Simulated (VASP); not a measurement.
# Na2H6PtN6 in VASP: single point with PBE

Aim: the single point of Na2H6PtN6 with PBE.

All numbers are computed with VASP 6.6.1; they aren't measurements. Logs are shortened: lines on timing, memory, paths and dates and some standing lists are left out, and cuts for length are marked.

### 1 The cell of the first run

The typed cell holds 15 atoms: a = 5.923 Å, b = 5.923 Å, c = 4.830 Å, α = 90.00°, β = 90.00°, γ = 60.00°.

### 2 Single point, PBE

File INCAR:

```
SYSTEM = Na2H6PtN6
PREC     = Accurate       ! precision mode
ENCUT    = 520            ! plane-wave cutoff, eV
EDIFF    = 1E-7           ! SCF threshold, eV
ISMEAR   = -1             ! smearing method
SIGMA    = 0.1            ! smearing width, eV
LREAL    = Auto         
LASPH    = .True.         ! aspherical terms in the spheres
NELM     = 80             ! most SCF steps
ALGO     = Normal         ! electronic algorithm
ISIF     = 2              ! what is computed and relaxed
LWAVE    = .False.        ! write WAVECAR
LCHARG   = .False.        ! write CHGCAR
GGA      = PE             ! functional
NBANDS   = 43             ! bands
```

File KPOINTS:

```
regular mesh
0
Gamma
  5 5 6
  0 0 0
```

File POSCAR:

```
Na2H6PtN6
1.0
    2.9613520000      5.1292080000      0.0000000000
   -2.9613520000      5.1292080000      0.0000000000
    0.0000000000      0.0000000000      4.8297820000
N Pt Na H
6 1 2 6
Direct
    0.2960000000      0.7270000000      0.2560000000
    0.9770000000      0.2960000000      0.2560000000
    0.7270000000      0.9770000000      0.2560000000
    0.7040000000      0.2730000000      0.7440000000
    0.0230000000      0.7040000000      0.7440000000
    0.2730000000      0.0230000000      0.7440000000
    0.0000000000      0.0000000000      0.0000000000
    0.3333000000      0.3334000000      0.0000000000
    0.6667000000      0.6666000000      0.0000000000
    0.3460000000      0.8030000000      0.4040000000
    0.8510000000      0.3460000000      0.4040000000
    0.8030000000      0.8510000000      0.4040000000
    0.6540000000      0.1970000000      0.5960000000
    0.1490000000      0.6540000000      0.5960000000
    0.1970000000      0.1490000000      0.5960000000
```

Potentials or basis: VASP PAW PBE potentials, release 64 (N, Pt, Na_pv, H).

Started as:

```bash
$ cat potpaw_PBE.64/N/POTCAR potpaw_PBE.64/Pt/POTCAR potpaw_PBE.64/Na_pv/POTCAR potpaw_PBE.64/H/POTCAR > POTCAR
$ mpirun -np 1 vasp_std > vasp.out
```

OUTCAR:

```text
SYSTEM = Na2H6PtN6
   PREC = Accurate
   ENCUT = 520
   EDIFF = 1E-7
   ISMEAR = -1
   LREAL = Auto
   LASPH = .True.
   NELM = 80
   ISIF = 2
   GGA = PE

 ion  position               nearest neighbor table
   1  0.296  0.727  0.256-  10 0.97   7 2.09
   2  0.977  0.296  0.256-  11 0.97   7 2.09
   3  0.727  0.977  0.256-  12 0.97   7 2.09
   4  0.704  0.273  0.744-  13 0.97   7 2.09
   5  0.023  0.704  0.744-  14 0.97   7 2.09
   6  0.273  0.023  0.744-  15 0.97   7 2.09
   7  0.000  0.000  0.000-   3 2.09   6 2.09   5 2.09   2 2.09   1 2.09   4 2.09
   8  0.333  0.333  0.000-
   9  0.667  0.667  0.000-
  10  0.346  0.803  0.404-   1 0.97
  11  0.851  0.346  0.404-   2 0.97
  12  0.803  0.851  0.404-   3 0.97
  13  0.654  0.197  0.596-   4 0.97
  14  0.149  0.654  0.596-   5 0.97
  15  0.197  0.149  0.596-   6 0.97

  LATTYP: Found a hexagonal cell.
 ALAT       =     5.9227004293
 C/A-ratio  =     0.8154695747

  Lattice vectors:

 A1 = (   2.9613520000,  -5.1292080000,   0.0000000000)
 A2 = (   2.9613520000,   5.1292080000,   0.0000000000)
 A3 = (   0.0000000000,   0.0000000000,   4.8297820000)

Analysis of symmetry for initial positions (statically):
=====================================================================
 Subroutine PRICEL returns:
 Original cell was already a primitive cell.

 Routine SETGRP: Setting up the symmetry group for a
 hexagonal supercell.

 Subroutine GETGRP returns: Found  2 space group operations
 (whereof  2 operations were pure point group operations)
 out of a pool of 24 trial point group operations.

The static configuration has the point symmetry S_2 .

Analysis of symmetry for dynamics (positions and initial velocities):
=====================================================================
 Subroutine PRICEL returns:
 Original cell was already a primitive cell.

 Routine SETGRP: Setting up the symmetry group for a
 hexagonal supercell.

 Subroutine GETGRP returns: Found  2 space group operations
 (whereof  2 operations were pure point group operations)
 out of a pool of 24 trial point group operations.

The dynamic configuration has the point symmetry S_2 .

 Subroutine INISYM returns: Found  2 space group operations
 (whereof  2 operations are pure point group operations),
 and found     1 'primitive' translations

----------------------------------------------------------------------------------------

                                     Primitive cell

  volume of cell :     146.7229

  direct lattice vectors                    reciprocal lattice vectors
     2.961352000  5.129208000  0.000000000     0.168841799  0.097480937  0.000000000
    -2.961352000  5.129208000  0.000000000    -0.168841799  0.097480937  0.000000000
     0.000000000  0.000000000  4.829782000     0.000000000  0.000000000  0.207048683

  length of vectors
     5.922700429  5.922700429  4.829782000     0.194961756  0.194961756  0.207048683

  position of ions in fractional coordinates (direct lattice)
     0.296000000  0.727000000  0.256000000
     0.977000000  0.296000000  0.256000000
     0.727000000  0.977000000  0.256000000
     0.704000000  0.273000000  0.744000000
     0.023000000  0.704000000  0.744000000
     0.273000000  0.023000000  0.744000000
     0.000000000  0.000000000  0.000000000
     0.333300000  0.333400000  0.000000000
     0.666700000  0.666600000  0.000000000
     0.346000000  0.803000000  0.404000000
     0.851000000  0.346000000  0.404000000
     0.803000000  0.851000000  0.404000000
     0.654000000  0.197000000  0.596000000
     0.149000000  0.654000000  0.596000000
     0.197000000  0.149000000  0.596000000

  ion indices of the primitive-cell ions
   primitive index   ion index
                 1           1
                 2           2
                 3           3
                 4           4
                 5           5
                 6           6
                 7           7
                 8           8
                 9           9
                10          10
                11          11
                12          12
                13          13
                14          14
                15          15

----------------------------------------------------------------------------------------

 KPOINTS: regular mesh

Automatic generation of k-mesh.
 Grid dimensions read from file:
 generate k-points for:    5    5    6

 Generating k-lattice:

  Cartesian coordinates                     Fractional coordinates (reciprocal lattice)
     0.033768360  0.019496187  0.000000000     0.200000000  0.000000000  0.000000000
    -0.033768360  0.019496187  0.000000000     0.000000000  0.200000000  0.000000000
     0.000000000  0.000000000  0.034508114     0.000000000  0.000000000  0.166666667

  Length of vectors
     0.038992351  0.038992351  0.034508114

  Shift w.r.t. Gamma in fractional coordinates (k-lattice)
     0.000000000  0.000000000  0.000000000

 Subroutine IBZKPT returns following result:
 ===========================================

 Found     76 irreducible k-points:

 Following reciprocal coordinates:
            Coordinates               Weight
  0.000000  0.000000  0.000000      1.000000
  0.200000 -0.000000  0.000000      2.000000
  0.200000  0.200000  0.000000      2.000000
 -0.000000  0.200000  0.000000      2.000000
  0.400000 -0.000000  0.000000      2.000000
  0.400000  0.400000  0.000000      2.000000
[... 16 lines left out ...]
 -0.000000  0.400000  0.166667      2.000000
 -0.400000  0.000000  0.166667      2.000000
 [... further k-points ...]
   k-points           NKPTS =     76   k-points in BZ     NKDIM =     76   number of bands    NBANDS=     43
   number of dos      NEDOS =    301   number of ions     NIONS =     15
   total plane-waves  NPLWV =  82944
   dimension x,y,z NGX =    48 NGY =   48 NGZ =   36
   dimension x,y,z NGXF=    96 NGYF=   96 NGZF=   72
   ions per type =               6   1   2   6
   NGX,Y,Z   is equivalent  to a cutoff of  13.47, 13.47, 12.39 a.u.
   NGXF,Y,Z  is equivalent  to a cutoff of  26.95, 26.95, 24.78 a.u.
 SYSTEM =  Na2H6PtN6
   PREC   = accura    normal or accurate (medium, high low for compatibility)
   ISTART =      0    job   : 0-new  1-cont  2-samecut
   ICHARG =      2    charge: 1-file 2-atom 10-const
   ISPIN  =      1    spin polarized calculation?
   LNONCOLLINEAR =      F non collinear calculations
   LSORBIT =      F    spin-orbit coupling
   LASPH  =      T    aspherical Exc in radial PAW
   ENCUT  =  520.0 eV  38.22 Ry    6.18 a.u.  11.01 11.01  8.98*2*pi/ulx,y,z
   NELM   =     80;   NELMIN=  2; NELMDL= -5     # of ELM steps
   EDIFF  = 0.1E-06   stopping-criterion for ELM
   LREAL  =      T    real-space projection
   EDIFFG = 0.1E-05   stopping-criterion for IOM
   NSW    =      0    number of steps for IOM
   IBRION =     -1    ionic relax: 0-MD 1-quasi-New 2-CG
   NFREE  =      0    steps in history (QN), initial steepest desc. (CG)
   ISIF   =      2    stress and relaxation
   ISYM   =      2    0-nonsym 1-usesym 2-fastsym
   POTIM  = 0.5000    time-step for ionic-motion
   TEBEG  =    0.0;   TEEND  =   0.0 temperature during run
   PSTRESS=    0.0 pullay stress
   NELECT =      60.0000    total number of electrons
   NUPDOWN=      -1.0000    fix difference up-down
   EMIN   =  10.00;   EMAX   =-10.00  energy-range for DOS
   EFERMI =   0.00;   METHOD = LEGACY
   ISMEAR =    -1;   SIGMA  =   0.10  broadening in eV -4-tet -1-fermi 0-gaus
   EFERMI_NEDOS =   21; number of points for ismear=-14 and -15
   IALGO  =     38    algorithm
   IMIX   =      4    mixing-type and parameters
     AMIX     =   0.40;   BMIX     =  1.00
     AMIX_MAG =   1.60;   BMIX_MAG =  1.00
  volume/ion in A,a.u.               =       9.78        66.01
  Fermi-wavevector in a.u.,A,eV,Ry     =   1.215139  2.296280 20.089856  1.476563
  Thomas-Fermi vector in A             =   2.350536
   LORBIT       =      0    0 simple, 1 ext, 2 COOP (PROOUT), +10 PAW based schemes
   GGA     = PE    functional components
   LHFCALC =     F    Hartree Fock is set to
   AEXX    =    0.0000 exact exchange contribution
   IVDW    =     0    specifies the selected vdW correction
   LEPSILON=     F    determine dielectric tensor
   LRPA    =     F    only Hartree local field effects (RPA)
 non-spin polarized calculation
  energy-cutoff  :      520.00
  volume of cell :      146.72
 maximum number of plane-waves:      3968
 NGX is ok and might be reduce to    48

 number of electron      60.0000002 magnetization

 Free energy of the ion-electron system (eV)
  ---------------------------------------------------
  ext. energy  EPLUGINS =         0.00000000
  ---------------------------------------------------
  free energy    TOTEN  =       -69.79855622 eV

  energy without entropy =      -69.48703952  energy(sigma->0) =      -69.64279787

 E-fermi :   0.9502     XC(G=0):  -9.3258

 val. band max:        0.9483723702   @ k =  -0.0000   0.4000   0.5000
 cond. band min:       0.9535532760   @ k =  -0.2000   0.4000   0.0000
 fundamental gap:      0.0051809058
 Fermi energy:         0.9502431876

 k-point     1 :       0.0000    0.0000    0.0000
  band No.  band energies     occupation
      1     -20.5256      2.00000
      2     -20.5256      2.00000
      3     -20.5233      2.00000
      4     -20.5077      2.00000
      5     -20.4884      2.00000
      6     -20.4883      2.00000
[... 34 lines left out ...]
     41      11.2702      0.00000
     42      11.6062      0.00000

 k-point     2 :       0.2000   -0.0000    0.0000
  band No.  band energies     occupation
      1     -20.5283      2.00000
      2     -20.5241      2.00000
      3     -20.5216      2.00000
      4     -20.5090      2.00000
      5     -20.4908      2.00000
      6     -20.4859      2.00000
[... 34 lines left out ...]
     41      11.0500      0.00000
     42      11.7375      0.00000

 k-point     3 :       0.2000    0.2000    0.0000
  band No.  band energies     occupation
      1     -20.5283      2.00000
      2     -20.5241      2.00000
      3     -20.5216      2.00000
      4     -20.5090      2.00000
      5     -20.4908      2.00000
      6     -20.4860      2.00000
[... 897 lines left out ...]
      4     -20.5122      2.00000
      5     -20.4943      2.00000
      6     -20.4825      2.00000
[... 34 lines left out ...]
     41      11.4004      0.00000
     42      11.6575      0.00000

 k-point    24 :      -0.4000    0.0000    0.1667
  band No.  band energies     occupation
      1     -20.5314      2.00000
      2     -20.5217      2.00000
      3     -20.5194      2.00000
      4     -20.5122      2.00000
      5     -20.4942      2.00000
      6     -20.4826      2.00000
[... 34 lines left out ...]
     41      11.0710      0.00000
     42      11.6362      0.00000

 [... further k-points ...]

 [bands above 42 left out]

------------------------ aborting loop because EDIFF is reached ----------------------------------------

  FORCE on cell =-STRESS in cart. coord.  units (eV):
  Direction    XX          YY          ZZ          XY          YZ          ZX
  --------------------------------------------------------------------------------------
  -------------------------------------------------------------------------------------
  Total        0.6886297      0.6860109      4.9990124     -0.0003791     -0.0003573      0.0008616
  in kB        7.5196640      7.4910673     54.5879685     -0.0041400     -0.0039011      0.0094086
  external PRESSURE =      23.1995666 kB  Pullay stress =       0.0000000 kB

 VOLUME and BASIS-vectors are now :
 -----------------------------------------------------------------------------
  energy-cutoff  :      520.00
  volume of cell :      146.72
      direct lattice vectors                 reciprocal lattice vectors
     2.961352000  5.129208000  0.000000000     0.168841799  0.097480937  0.000000000
    -2.961352000  5.129208000  0.000000000    -0.168841799  0.097480937  0.000000000
     0.000000000  0.000000000  4.829782000     0.000000000  0.000000000  0.207048683

 POSITION                                       TOTAL-FORCE (eV/Angst)
 -----------------------------------------------------------------------------------
     -1.27634      5.24718      1.23642        -0.376860     -2.875084     -3.415819
      2.01668      6.52948      1.23642         2.678689      1.111193     -3.415464
     -0.74034      8.74017      1.23642        -2.301651      1.763801     -3.416059
      1.27634      5.01124      3.59336         0.376860      2.875084      3.415819
     -2.01668      3.72893      3.59336        -2.678689     -1.111193      3.415464
      0.74034      1.51825      3.59336         2.301651     -1.763801      3.416059
      0.00000      0.00000      0.00000        -0.000000     -0.000000      0.000000
     -0.00030      3.41964      0.00000         0.001099     -0.000695      0.966443
      0.00030      6.83877      0.00000        -0.001099      0.000695     -0.966443
     -1.35334      5.89346      1.95123        -0.653723      2.588022      2.533775
      1.49548      6.13966      1.95123        -1.914262     -1.860068      2.533758
     -0.14214      8.48371      1.95123         2.568107     -0.727962      2.533799
      1.35334      4.36496      2.87855         0.653723     -2.588022     -2.533775
     -1.49548      4.11875      2.87855         1.914262      1.860068     -2.533758
      0.14214      1.77471      2.87855        -2.568107      0.727962     -2.533799
 -----------------------------------------------------------------------------------
    total drift:                               -0.000000      0.000000      0.000000

  FREE ENERGIE OF THE ION-ELECTRON SYSTEM (eV)
  ---------------------------------------------------
  free  energy   TOTEN  =       -69.7985562224 eV

  energy  without entropy=      -69.4870395235  energy(sigma->0) =      -69.64279787
```

It took 25 min on 1 thread of Intel Xeon 8481C, shared host; peak memory 0.47 GiB.

Results:

```
Free energy            : -69.7986 eV
Pressure               : 2.3 GPa
Largest force          : 4.481 eV/Å
Band gap on the k mesh : zero (bands 30 and 31 overlap by 0.21 eV)
```

Forces in eV/Å, atoms in the order of the input:
```
N   -0.377 -2.875 -3.416
N    2.679  1.111 -3.415
N   -2.302  1.764 -3.416
N    0.377  2.875  3.416
N   -2.679 -1.111  3.415
N    2.302 -1.764  3.416
Pt   0.000  0.000  0.000
Na   0.001 -0.001  0.966
Na  -0.001  0.001 -0.966
H   -0.654  2.588  2.534
H   -1.914 -1.860  2.534
H    2.568 -0.728  2.534
H    0.654 -2.588 -2.534
H    1.914  1.860 -2.534
H   -2.568  0.728 -2.534
```

Stress tensor (GPa, compression positive):
```
0.75 0.00 0.00
0.00 0.75 0.00
0.00 0.00 5.46
```

Levels at points of the mesh, in eV from the Fermi level:
| k point | band 26 | band 27 | band 28 | band 29 | band 30 | band 31 | band 32 | band 33 | band 34 | band 35 |
| --- | --- | --- | --- | --- | --- | --- | --- | --- | --- | --- |
| (0.00, 0.00, 0.00) | -1.33 | -1.17 | -0.26 | -0.12 | 0.15 | 0.15 | 0.34 | 0.34 | 3.30 | 3.30 |
| (0.00, 0.00, 0.50) | -0.83 | -0.83 | -0.82 | 0.05 | 0.17 | 0.17 | 0.21 | 0.21 | 3.74 | 3.74 |

Caveat: spin-orbit coupling is left out, which moves the levels of the heavy elements; forces of over 1 eV/Å act on the atoms, so gaps and moduli don't describe the material at rest.
